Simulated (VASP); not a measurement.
# KCl (Fm-3m) in VASP: a series of runs, part 2 of 2

VASP 6.6.1. The steps go on from the part before.

## (3) G0W0 quasiparticle levels, r2SCAN

POSCAR

```
KCl
1.0
    0.0000000000      3.1448483221      3.1448483221
    3.1448483221      0.0000000000      3.1448483221
    3.1448483221      3.1448483221      0.0000000000
K Cl
1 1
Direct
    0.0000000000      0.0000000000      0.0000000000
    0.5000000000      0.5000000000      0.5000000000
```

INCAR.step1

```
PREC = Accurate
ENCUT = 500
EDIFF = 1E-8
ISMEAR = 0
SIGMA = 0.01
LREAL = F
LASPH = T
NELM = 80
ALGO = Normal
LWAVE = T
LCHARG = F
METAGGA = R2SCAN
LMIXTAU = T
```

INCAR.step2

```
PREC = Accurate
ENCUT = 500
EDIFF = 1E-8
ISMEAR = 0
SIGMA = 0.01
LREAL = F
LASPH = T
NELM = 1
ALGO = Exact
LWAVE = T
LCHARG = F
METAGGA = R2SCAN
LMIXTAU = T
NBANDS = 90
LOPTICS = T
ISTART = 1
```

INCAR.step3

```
PREC = Accurate
ENCUT = 500
EDIFF = 1E-8
ISMEAR = 0
SIGMA = 0.01
LREAL = F
LASPH = T
ALGO = EVGW0
LWAVE = F
LCHARG = F
METAGGA = R2SCAN
LMIXTAU = T
NELMGW = 1
NBANDS = 90
ENCUTGW = 150.0
NOMEGA = 48
PRECFOCK = Fast
ISTART = 1
NBANDSGW = 16
```

KPOINTS

```
regular mesh
0
Gamma
  4 4 4
```

Potentials or basis: VASP PAW PBE potentials, release 64 (K_sv_GW, Cl_GW).

Command:

```console
$ cat potpaw_PBE.64/K_sv_GW/POTCAR potpaw_PBE.64/Cl_GW/POTCAR > POTCAR
$ cp INCAR.step1 INCAR
$ mpirun -np 1 vasp_std > vasp.out
$ cp INCAR.step2 INCAR
$ mpirun -np 1 vasp_std > vasp.out
$ cp INCAR.step3 INCAR
$ mpirun -np 1 vasp_std > vasp.out
```

OUTCAR:

```text
PREC = Accurate
   ENCUT = 500
   EDIFF = 1E-8
   ISMEAR = 0
   LREAL = F
   LASPH = T
   METAGGA = R2SCAN
   NELMGW = 1
   ENCUTGW = 150.0
   PRECFOCK = Fast
   ISTART = 1

 ion  position               nearest neighbor table
   1  0.000  0.000  0.000-
   2  0.500  0.500  0.500-

  LATTYP: Found a face centered cubic cell.
 ALAT       =     6.2896966442

  Lattice vectors:

 A1 = (   0.0000000000,   3.1448483221,   3.1448483221)
 A2 = (   3.1448483221,   0.0000000000,   3.1448483221)
 A3 = (   3.1448483221,   3.1448483221,   0.0000000000)

Analysis of symmetry for initial positions (statically):
=====================================================================
 Subroutine PRICEL returns:
 Original cell was already a primitive cell.

 Routine SETGRP: Setting up the symmetry group for a
 face centered cubic supercell.

 Subroutine GETGRP returns: Found 48 space group operations
[... 9 lines left out ...]

 Routine SETGRP: Setting up the symmetry group for a
 face centered cubic supercell.

 Subroutine GETGRP returns: Found 48 space group operations
[... 11 lines left out ...]
                                     Primitive cell

  volume of cell :      62.2055

  direct lattice vectors                    reciprocal lattice vectors
     0.000000000  3.144848322  3.144848322    -0.158990180  0.158990180  0.158990180
     3.144848322  0.000000000  3.144848322     0.158990180 -0.158990180  0.158990180
     3.144848322  3.144848322  0.000000000     0.158990180  0.158990180 -0.158990180

  length of vectors
     4.447487149  4.447487149  4.447487149     0.275379069  0.275379069  0.275379069

  position of ions in fractional coordinates (direct lattice)
     0.000000000  0.000000000  0.000000000
     0.500000000  0.500000000  0.500000000

  ion indices of the primitive-cell ions
   primitive index   ion index
                 1           1
                 2           2

----------------------------------------------------------------------------------------

 KPOINTS: regular mesh

Automatic generation of k-mesh.
 Grid dimensions read from file:
 generate k-points for:    4    4    4

 Generating k-lattice:

  Cartesian coordinates                     Fractional coordinates (reciprocal lattice)
    -0.039747545  0.039747545  0.039747545     0.250000000  0.000000000  0.000000000
     0.039747545 -0.039747545  0.039747545     0.000000000  0.250000000  0.000000000
     0.039747545  0.039747545 -0.039747545     0.000000000  0.000000000  0.250000000

  Length of vectors
     0.068844767  0.068844767  0.068844767

  Shift w.r.t. Gamma in fractional coordinates (k-lattice)
     0.000000000  0.000000000  0.000000000

 Subroutine IBZKPT returns following result:
 ===========================================

 Found      8 irreducible k-points:

 Following reciprocal coordinates:
            Coordinates               Weight
  0.000000  0.000000  0.000000      1.000000
  0.250000  0.000000  0.000000      8.000000
  0.500000  0.000000  0.000000      4.000000
  0.250000  0.250000  0.000000      6.000000
  0.500000  0.250000  0.000000     24.000000
 -0.250000  0.250000  0.000000     12.000000
  0.500000  0.500000  0.000000      3.000000
 -0.250000  0.500000  0.250000      6.000000
   k-points           NKPTS =      8   k-points in BZ     NKDIM =     64   number of bands    NBANDS=     90
   number of dos      NEDOS =    301   number of ions     NIONS =      2
   total plane-waves  NPLWV =  32768
   dimension x,y,z NGX =    32 NGY =   32 NGZ =   32
   dimension x,y,z NGXF=    64 NGYF=   64 NGZF=   64
   ions per type =               1   1
   NGX,Y,Z   is equivalent  to a cutoff of  11.96, 11.96, 11.96 a.u.
   NGXF,Y,Z  is equivalent  to a cutoff of  23.92, 23.92, 23.92 a.u.
 SYSTEM =  unknown system
   PREC   = accura    normal or accurate (medium, high low for compatibility)
   ISTART =      1    job   : 0-new  1-cont  2-samecut
   ICHARG =      0    charge: 1-file 2-atom 10-const
   ISPIN  =      1    spin polarized calculation?
   LNONCOLLINEAR =      F non collinear calculations
   LSORBIT =      F    spin-orbit coupling
   LASPH  =      T    aspherical Exc in radial PAW
   ENCUT  =  500.0 eV  36.75 Ry    6.06 a.u.   8.11  8.11  8.11*2*pi/ulx,y,z
   NELM   =     60;   NELMIN=  2; NELMDL=  0     # of ELM steps
   EDIFF  = 0.1E-07   stopping-criterion for ELM
   LREAL  =      F    real-space projection
   EDIFFG = 0.1E-06   stopping-criterion for IOM
   NSW    =      0    number of steps for IOM
   IBRION =     -1    ionic relax: 0-MD 1-quasi-New 2-CG
   NFREE  =      0    steps in history (QN), initial steepest desc. (CG)
   ISIF   =      0    stress and relaxation
   ISYM   =      3    0-nonsym 1-usesym 2-fastsym
   POTIM  = 0.5000    time-step for ionic-motion
   TEBEG  =    0.0;   TEEND  =   0.0 temperature during run
   PSTRESS=    0.0 pullay stress
   NELECT =      16.0000    total number of electrons
   NUPDOWN=      -1.0000    fix difference up-down
   EMIN   =  10.00;   EMAX   =-10.00  energy-range for DOS
   EFERMI =   0.00;   METHOD = LEGACY
   ISMEAR =     0;   SIGMA  =   0.01  broadening in eV -4-tet -1-fermi 0-gaus
   EFERMI_NEDOS =   21; number of points for ismear=-14 and -15
   IALGO  =     38    algorithm
   IMIX   =      4    mixing-type and parameters
     AMIX     =   0.40;   BMIX     =  1.00
     AMIX_MAG =   1.60;   BMIX_MAG =  1.00
  volume/ion in A,a.u.               =      31.10       209.89
  Fermi-wavevector in a.u.,A,eV,Ry     =   1.041130  1.967451 14.748069  1.083952
  Thomas-Fermi vector in A             =   2.175737
   LORBIT       =      0    0 simple, 1 ext, 2 COOP (PROOUT), +10 PAW based schemes
   METAGGA = R2SCAN    functional components
   LHFCALC =     T    Hartree Fock is set to
   PRECFOCK=fast      Normal, Fast or Accurate (Low or Medium for compatibility)
   ENCUT4O =  -1.0   cutoff for four orbital integrals eV
   NKREDX  =     1    reduce k-point grid by
   NKREDY  =     1    reduce k-point grid by
   NKREDZ  =     1    reduce k-point grid by
   AEXX    =    1.0000 exact exchange contribution
   HFSCREEN=    0.0000 screening length (either q_TF or 0.3 A-1)
   HFSCREENC=   0.0000 screening length for correlation (either q_TF or 0.3 A-1)
   ENCUTFOCK=  -1.0 apply spherical cutoff to Coloumb kernel
   IVDW    =     0    specifies the selected vdW correction
   LEPSILON=     F    determine dielectric tensor
   LRPA    =     F    only Hartree local field effects (RPA)
   LRPAFORCE           =     F    calculate RPA forces
   ENCUTGW             = 150.0    cutoff for response function in eV
   ENCUTGWSOFT         = 120.0    soft cutoff for Coulomb kernel in GW response function in eV
   ENCUTLF             =  -1.0    cutoff for local field effects
   NELMGW              =     1    number of iterations in solving QP/BSE equation
   NELMHF              =     1    number of iterations in the inner HF iteration
   NKREDLFX            =     1    NKREDLFY  =   1   NKREDLFZ  =   1
 non-spin polarized calculation
 Gauss-broadening in eV      SIGMA  =   0.01
  energy-cutoff  :      500.00
  volume of cell :       62.21
 maximum number of plane-waves:      1604
  NGX = 18; NGY = 18; NGZ = 18
   NGX = 17   NGY = 17   NGZ = 17
 maximum number of plane-waves:       268
 NGX is ok and might be reduce to    18

 QP shifts <psi_nk| G(iteration)W_0 |psi_nk>: iteration 1
 for sc-GW calculations column KS-energies equals QP-energies in previous step
 and V_xc(KS)=  KS-energies - (<T + V_ion + V_H > + <T+V_H+V_ion>^1  + <V_x>^1)

 k-point   1 :       0.0000    0.0000    0.0000
  band No.  KS-energies  QP-energies   sigma(KS)   V_xc(KS)     V^pw_x(r,r')   Z            occupation Imag(sigma)

      1     -29.2768     -30.3924     -21.6107     -19.8904     -30.7262       0.6485       2.0000       0.7268
      2     -13.7294     -14.5848     -17.2308     -16.1240     -24.3163       0.7728       2.0000       1.3520
      3     -11.9625     -14.7126     -21.7731     -18.4549     -24.7055       0.8288       2.0000       0.1120
      4     -11.9625     -14.7126     -21.7731     -18.4549     -24.7055       0.8288       2.0000       0.1120
      5     -11.9625     -14.7126     -21.7731     -18.4549     -24.7055       0.8288       2.0000       0.1120
      6      -1.0574      -2.6690     -16.5722     -14.5879     -18.6477       0.8121       2.0000       0.0974
[... 8 lines left out ...]
     15      12.3150      12.7172      -3.7859      -4.2655      -0.6550       0.8386       0.0000      -0.1870
     16      15.8048      19.0010      -9.5766     -13.4303      -6.0837       0.8294       0.0000      -0.1750

 k-point   2 :       0.2500    0.0000    0.0000
  band No.  KS-energies  QP-energies   sigma(KS)   V_xc(KS)     V^pw_x(r,r')   Z            occupation Imag(sigma)

      1     -29.2715     -30.3852     -21.6156     -19.8993     -30.7336       0.6489       2.0000       0.7219
      2     -13.8123     -14.7954     -17.4290     -16.1531     -24.2711       0.7706       2.0000       1.2807
      3     -11.9666     -14.7150     -21.7636     -18.4464     -24.6934       0.8285       2.0000       0.1098
      4     -11.9666     -14.7150     -21.7636     -18.4464     -24.6934       0.8285       2.0000       0.1098
      5     -11.8503     -14.4283     -21.5903     -18.4532     -24.7526       0.8218       2.0000       0.1659
      6      -1.6347      -3.3581     -15.7252     -13.5970     -17.7793       0.8098       2.0000       0.1044
[... 8 lines left out ...]
     15      13.2790      15.5607      -7.7695     -10.4793      -4.5331       0.8420       0.0000      -0.1461
     16      14.1127      16.5456      -8.3679     -11.2800      -5.0564       0.8355       0.0000      -0.1468
[... 88 lines left out ...]
      5     -12.0180     -14.7668     -21.6719     -18.3425     -24.6104       0.8256       2.0000       0.1190
      6      -1.7259      -3.4832     -15.9105     -13.7377     -18.0094       0.8088       2.0000       0.1060
[... 8 lines left out ...]
     15      11.3906      14.3715      -8.6774     -12.1792      -5.6094       0.8512       0.0000      -0.1059
     16      13.8371      14.6160      -6.4359      -7.3777      -2.9698       0.8271       0.0000      -0.2079

 k-point   8 :      -0.2500    0.5000    0.2500
  band No.  KS-energies  QP-energies   sigma(KS)   V_xc(KS)     V^pw_x(r,r')   Z            occupation Imag(sigma)

      1     -29.2632     -30.3811     -21.6243     -19.9136     -30.7453       0.6534       2.0000       0.7187
      2     -13.7122     -14.6441     -17.4566     -16.2521     -24.3557       0.7737       2.0000       1.2844
      3     -12.0608     -14.8119     -21.5851     -18.2472     -24.5276       0.8242       2.0000       0.1247
      4     -12.0608     -14.8119     -21.5851     -18.2472     -24.5276       0.8242       2.0000       0.1247
      5     -11.8835     -14.5033     -21.6364     -18.4549     -24.7393       0.8234       2.0000       0.1493
      6      -1.5391      -3.2367     -15.9996     -13.8969     -18.0912       0.8074       2.0000       0.1046
[... 8 lines left out ...]
     15      11.8098      13.3875      -7.4250      -9.2812      -4.3442       0.8500       0.0000      -0.1108
     16      12.5120      14.4202      -7.6505      -9.9349      -4.3752       0.8353       0.0000      -0.1527
```

Run time: 15 min. Hardware: 1 thread of AMD EPYC 7R13, shared host; peak memory 0.61 GiB.

What came out:

| Quantity | Value |
| --- | --- |
| Band gap on the k mesh, mean-field level | 5.84 eV, direct |
| Quasiparticle gap | 8.16 eV |
| Least direct quasiparticle gap | 8.16 eV |

Caveat: the k points lie up to 0.43 Å⁻¹ apart; bands, screening cutoff and mesh are small and nothing is extrapolated, so the quasiparticle values aren't converged.
